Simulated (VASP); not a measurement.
Here is a VASP 6.6.1 calculation.

The input INCAR:

```
SYSTEM = CaF2
PREC     = Accurate       ! precision mode
ENCUT    = 600            ! plane-wave cutoff, eV
EDIFF    = 1E-6           ! SCF threshold, eV
ISMEAR   = 0              ! smearing method
SIGMA    = 0.05           ! smearing width, eV
LREAL    = .FALSE.        ! projectors in reciprocal space
LASPH    = .TRUE.         ! aspherical terms in the spheres
NELM     = 120            ! most SCF steps
ALGO     = Normal         ! electronic algorithm
ISIF     = 2              ! what is computed and relaxed
LWAVE    = .FALSE.        ! write WAVECAR
LCHARG   = .TRUE.         ! write CHGCAR
GGA      = PS             ! functional
LELF     = .TRUE.         ! ELF
LVHAR    = .TRUE.       
NBANDS   = 60             ! bands
GGA_COMPAT= .FALSE.
```

KPOINTS

```
regular mesh
0
G
  4 4 4
  0 0 0
```

Contents of POSCAR:

```
CaF2
1.0
    5.4207639070      0.0000000000      0.0000000000
    0.0000000000     -5.4207639070      0.0000000000
    0.0000000000      0.0000000000     -5.4207639070
Ca F
4 8
Direct
    0.0000000000      0.0000000000      0.0000000000
    0.5000000000      0.5000000000      0.0000000000
    0.5000000000      0.0000000000      0.5000000000
    0.0000000000      0.5000000000      0.5000000000
    0.2676099563      0.2323900437      0.2500000000
    0.7500000000      0.7500000000      0.2500000000
    0.7500000000      0.2500000000      0.7500000000
    0.2500000000      0.7500000000      0.7500000000
    0.7500000000      0.7500000000      0.7500000000
    0.2500000000      0.2500000000      0.7500000000
    0.2500000000      0.7500000000      0.2500000000
    0.7500000000      0.2500000000      0.2500000000
```

Potentials or basis: VASP PAW PBE potentials, release 64 (Ca_sv, F).

Command:

```sh
$ cat potpaw_PBE.64/Ca_sv/POTCAR potpaw_PBE.64/F/POTCAR > POTCAR
$ mpirun -np 1 vasp_std > vasp.out
```

Q: Estimate the pressure.

A: 0.4 GPa.

Q: Predict the largest force.

A: 0.721 eV/Å.

Q: Predict the band gap on the k mesh.

A: 7.20 eV.

Forces in eV/Å, atoms in the order of the input:
```
Ca   0.023  0.030  0.000
Ca   0.030  0.023  0.000
Ca   0.140  0.140 -0.121
Ca   0.044  0.044  0.017
F   -0.504 -0.504  0.114
F    0.029  0.029  0.002
F    0.029 -0.025 -0.002
F   -0.025  0.029 -0.002
F    0.048  0.048 -0.006
F   -0.052 -0.052 -0.001
F   -0.053  0.291  0.000
F    0.291 -0.053  0.000
```

Caveat: the cell differs from its parent crystal (atom 5 (F) moved +0.135 Å along Cartesian [1 1 0]); the PAW data sets were made with another functional, which shifts forces and pressure a little.

The PBEsol single point behind this (12 atoms in its input) took 9.7 min of wall time on one MPI rank of Intel Xeon 8259CL. The host was shared with other jobs.
